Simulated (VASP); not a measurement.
# Ga2O3 (C2/m) in VASP: notebook

Ga2O3 is run at these levels: PBE; tasks: single point.

All numbers are computed with VASP 6.6.1; they aren't measurements. Logs are shortened: lines on timing, memory, paths and dates and some standing lists are left out, and cuts for length are marked.

### Step 1. The cell of the first run

It takes space group C2/m (No. 12, monoclinic). The conventional cell has a = 13.078 Å, b = 3.238 Å, c = 6.171 Å, α = 90.00°, β = 103.70°, γ = 90.00°. Ga (site symmetry m) has 4 O at 1.95 to 1.99 Å within 2.6 Å. Ga (site symmetry m) has 6 O at 2.07 to 2.21 Å within 2.7 Å. Within 2.6 Å of O (site symmetry m) lie 3 Ga at 1.95 to 2.07 Å. Within 2.6 Å of O (site symmetry m) lie 4 Ga at 1.99 to 2.21 Å. Within 2.6 Å of O (site symmetry m) lie 3 Ga at 1.95 to 2.07 Å.

### Step 2. Single point, PBE (strain +0.050 along x and y, +0.050 along z)

Input file INCAR:

```
SYSTEM = Ga2O3
  PREC = Accurate
  ENCUT = 600
  EDIFF = 1E-6
  ISMEAR = 0
  SIGMA = 0.05
  LREAL = .False.
  LASPH = .True.
  NELM = 120
  ALGO = Normal
  ISIF = 2
  LWAVE = .False.
  LCHARG = .False.
  GGA = PE
  NBANDS = 55
  GGA_COMPAT = .False.
  KPAR = 4
```

Input file KPOINTS:

```
regular mesh
0
Gamma
  10 10 6
  0 0 0
```

Input file POSCAR:

```
Ga2O3
1.0
    6.5388020935     -1.6188443494      0.0120670631
    6.5388020935      1.6188443494      0.0120670631
   -1.4728596371      0.0000000000      5.9930789036
Ga O
4 6
Direct
    0.0899134338      0.0899134338      0.7947233214
    0.9100865662      0.9100865662      0.2052766786
    0.6585007298      0.6585007298      0.3141978958
    0.3414992702      0.3414992702      0.6858021042
    0.1634883771      0.1634883771      0.1092060624
    0.8365116229      0.8365116229      0.8907939376
    0.1737013129      0.1737013129      0.5643594349
    0.8262986871      0.8262986871      0.4356405651
    0.4960195696      0.4960195696      0.2566813611
    0.5039804304      0.5039804304      0.7433186389
```

Potentials or basis: VASP PAW PBE potentials, release 64 (Ga_d, O).

Run with:

```sh
cat potpaw_PBE.64/Ga_d/POTCAR potpaw_PBE.64/O/POTCAR > POTCAR
mpirun -np 4 vasp_std > vasp.out
```

OUTCAR:

```text
SYSTEM = Ga2O3
   PREC = Accurate
   ENCUT = 600
   EDIFF = 1E-6
   ISMEAR = 0
   LREAL = .False.
   LASPH = .True.
   NELM = 120
   ISIF = 2
   GGA = PE

 ion  position               nearest neighbor table
   1  0.090  0.090  0.795-   5 1.95  10 1.95  10 1.95   7 1.99
   2  0.910  0.910  0.205-   6 1.95   9 1.95   9 1.95   8 1.99
   3  0.659  0.659  0.314-   5 2.07   5 2.07   9 2.07   8 2.14   7 2.21   7 2.21
   4  0.341  0.341  0.686-   6 2.07   6 2.07  10 2.07   7 2.14   8 2.21   8 2.21
   5  0.163  0.163  0.109-   1 1.95   3 2.07   3 2.07
   6  0.837  0.837  0.891-   2 1.95   4 2.07   4 2.07
   7  0.174  0.174  0.564-   1 1.99   4 2.14   3 2.21   3 2.21
   8  0.826  0.826  0.436-   2 1.99   3 2.14   4 2.21   4 2.21
   9  0.496  0.496  0.257-   2 1.95   2 1.95   3 2.07
  10  0.504  0.504  0.743-   1 1.95   1 1.95   4 2.07

  LATTYP: Found a base centered monoclinic cell.
 ALAT       =    13.0776264562
 B/A-ratio  =     0.2475746428
 C/A-ratio  =     0.4719060251
 COS(beta)  =    -0.2368659710

  Lattice vectors:

 A1 = (   6.5388020935,  -1.6188443494,   0.0120670631)
 A2 = (   6.5388020935,   1.6188443494,   0.0120670631)
 A3 = (  -1.4728596371,   0.0000000000,   5.9930789036)

Analysis of symmetry for initial positions (statically):
=====================================================================
 Subroutine PRICEL returns:
 Original cell was already a primitive cell.

 Routine SETGRP: Setting up the symmetry group for a
 base centered monoclinic supercell.

 Subroutine GETGRP returns: Found  4 space group operations
 (whereof  4 operations were pure point group operations)
 out of a pool of  4 trial point group operations.

The static configuration has the point symmetry C_2h.

Analysis of symmetry for dynamics (positions and initial velocities):
=====================================================================
 Subroutine PRICEL returns:
 Original cell was already a primitive cell.

 Routine SETGRP: Setting up the symmetry group for a
 base centered monoclinic supercell.

 Subroutine GETGRP returns: Found  4 space group operations
 (whereof  4 operations were pure point group operations)
 out of a pool of  4 trial point group operations.

The dynamic configuration has the point symmetry C_2h.

 Subroutine INISYM returns: Found  4 space group operations
 (whereof  4 operations are pure point group operations),
 and found     1 'primitive' translations

----------------------------------------------------------------------------------------

[... 119 lines left out ...]
   NELECT =      88.0000    total number of electrons
   NUPDOWN=      -1.0000    fix difference up-down
   EMIN   =  10.00;   EMAX   =-10.00  energy-range for DOS
   EFERMI =   0.00;   METHOD = LEGACY
   ISMEAR =     0;   SIGMA  =   0.05  broadening in eV -4-tet -1-fermi 0-gaus
   EFERMI_NEDOS =   21; number of points for ismear=-14 and -15
   IALGO  =     38    algorithm
   IMIX   =      4    mixing-type and parameters
     AMIX     =   0.40;   BMIX     =  1.00
     AMIX_MAG =   1.60;   BMIX_MAG =  1.00
  volume/ion in A,a.u.               =      12.69        85.66
  Fermi-wavevector in a.u.,A,eV,Ry     =   1.448913  2.738049 28.563377  2.099349
  Thomas-Fermi vector in A             =   2.566700
   LORBIT       =      0    0 simple, 1 ext, 2 COOP (PROOUT), +10 PAW based schemes
   GGA     = PE    functional components
   LHFCALC =     F    Hartree Fock is set to
   AEXX    =    0.0000 exact exchange contribution
   IVDW    =     0    specifies the selected vdW correction
   LEPSILON=     F    determine dielectric tensor
   LRPA    =     F    only Hartree local field effects (RPA)
 non-spin polarized calculation
 Gauss-broadening in eV      SIGMA  =   0.05
  energy-cutoff  :      600.00
  volume of cell :      126.93
 maximum number of plane-waves:      4269
 NGX is ok and might be reduce to    54

 number of electron      87.9999986 magnetization

 Free energy of the ion-electron system (eV)
  ---------------------------------------------------
  ext. energy  EPLUGINS =         0.00000000
  ---------------------------------------------------
  free energy    TOTEN  =       -58.60110406 eV

  energy without entropy =      -58.60110406  energy(sigma->0) =      -58.60110406

 E-fermi :   2.4722     XC(G=0): -10.6030

 val. band max:        2.1925386970   @ k =   0.5000   0.4000   0.5000
 cond. band min:       3.0020442583   @ k =   0.0000   0.0000   0.0000
 fundamental gap:      0.8095055613
 Fermi energy:         2.4722165222

 k-point     1 :       0.0000    0.0000    0.0000
  band No.  band energies     occupation
      1     -15.5705      2.00000
      2     -14.7863      2.00000
      3     -14.7671      2.00000
      4     -14.6917      2.00000
      5     -14.3530      2.00000
      6     -14.3394      2.00000
[... 1381 lines left out ...]
     54      12.0785      0.00000
     55      13.1937      0.00000

 [... further k-points ...]

------------------------ aborting loop because EDIFF is reached ----------------------------------------

  FORCE on cell =-STRESS in cart. coord.  units (eV):
  Direction    XX          YY          ZZ          XY          YZ          ZX
  --------------------------------------------------------------------------------------
  -------------------------------------------------------------------------------------
  Total      -13.6853991    -15.9049841    -14.6255099      0.0000000      0.0000000     -0.2470940
  in kB     -172.7379834   -200.7537275   -184.6041230      0.0000000      0.0000000     -3.1188369
  external PRESSURE =    -186.0319446 kB  Pullay stress =       0.0000000 kB

 VOLUME and BASIS-vectors are now :
 -----------------------------------------------------------------------------
  energy-cutoff  :      600.00
  volume of cell :      126.93
      direct lattice vectors                 reciprocal lattice vectors
     6.538802094 -1.618844349  0.012067063     0.076431941 -0.308862307  0.018783921
     6.538802094  1.618844349  0.012067063     0.076431941  0.308862307  0.018783921
    -1.472859637  0.000000000  5.993078904    -0.000307791  0.000000000  0.166783499

 POSITION                                       TOTAL-FORCE (eV/Angst)
 -----------------------------------------------------------------------------------
      0.00534      0.00000      4.76501        -0.317715      0.000000      0.074326
     11.59941      0.00000      1.25220         0.317715      0.000000     -0.074326
      8.14884      0.00000      1.89891         0.001480      0.000000     -0.224880
      3.45590      0.00000      4.11831        -0.001480      0.000000      0.224880
      1.97719      0.00000      0.65843        -0.516287      0.000000     -0.026271
      9.62755      0.00000      5.35879         0.516287      0.000000      0.026271
      1.44037      0.00000      3.38644         0.071160      0.000000      0.136635
     10.16437      0.00000      2.63077        -0.071160      0.000000     -0.136635
      6.10869      0.00000      1.55028        -0.498012      0.000000     -0.197375
      5.49605      0.00000      4.46693         0.498012      0.000000      0.197375
 -----------------------------------------------------------------------------------
    total drift:                                0.000000      0.000000     -0.000000

  FREE ENERGIE OF THE ION-ELECTRON SYSTEM (eV)
  ---------------------------------------------------
  free  energy   TOTEN  =       -58.6011040578 eV

  energy  without entropy=      -58.6011040578  energy(sigma->0) =      -58.60110406
```

stdout:

```text
POSCAR found type information on POSCAR GaO
 POSCAR found :  2 types and      10 ions
 scaLAPACK will be used
 LDA part: xc-table for (Slater+PW92), standard interpolation
 POSCAR, INCAR and KPOINTS ok, starting setup
 FFT: planning ... GRIDC
 FFT: planning ... GRID_SOFT
 FFT: planning ... GRID
 WAVECAR not read
 entering main loop
```

Run time: 17 min. Hardware: 4 MPI ranks of Intel Xeon Platinum 8259CL at 2.50GHz (Skylake/Cascade Lake), shared host; peak memory 1.1 GiB.

Results:

| Quantity | Value |
| --- | --- |
| Free energy | -58.6011 eV |
| Pressure | -18.6 GPa |
| Largest force | 0.536 eV/Å |
| Band gap on the k mesh | 0.81 eV (least direct gap 0.85 eV) |

Forces in eV/Å, atoms in the order of the input:
```
Ga  -0.318  0.000  0.074
Ga   0.318  0.000 -0.074
Ga   0.001  0.000 -0.225
Ga  -0.001  0.000  0.225
O   -0.516  0.000 -0.026
O    0.516  0.000  0.026
O    0.071  0.000  0.137
O   -0.071  0.000 -0.137
O   -0.498  0.000 -0.197
O    0.498  0.000  0.197
```

Levels at points of the mesh, in eV from the valence-band top:
```tsv
k point	band 40	band 41	band 42	band 43	band 44	band 45	band 46	band 47	band 48	band 49
(0.00, 0.00, 0.00)	-0.75	-0.68	-0.44	-0.29	-0.04	0.81	4.19	4.83	5.50	6.75
(0.50, 0.00, 0.00)	-1.14	-0.81	-0.62	-0.46	-0.05	4.31	4.84	5.42	5.56	6.90
(0.50, 0.50, 0.00)	-0.84	-0.74	-0.71	-0.39	-0.11	3.03	3.18	4.76	4.85	6.84
(0.00, 0.00, 0.50)	-1.21	-0.66	-0.62	-0.46	-0.28	3.11	3.39	4.93	5.50	6.64
(0.50, 0.00, 0.50)	-1.18	-0.83	-0.78	-0.59	-0.49	5.10	5.18	6.09	6.14	7.27
(0.50, 0.50, 0.50)	-0.74	-0.70	-0.64	-0.54	-0.01	3.43	3.85	4.53	4.71	6.15
```

Caveat: the cell differs from its parent crystal (strain +0.050 along x and y, +0.050 along z); the cell stands under tension. A k mesh can miss the band edges.

(Part 1 of 2 ends here.)
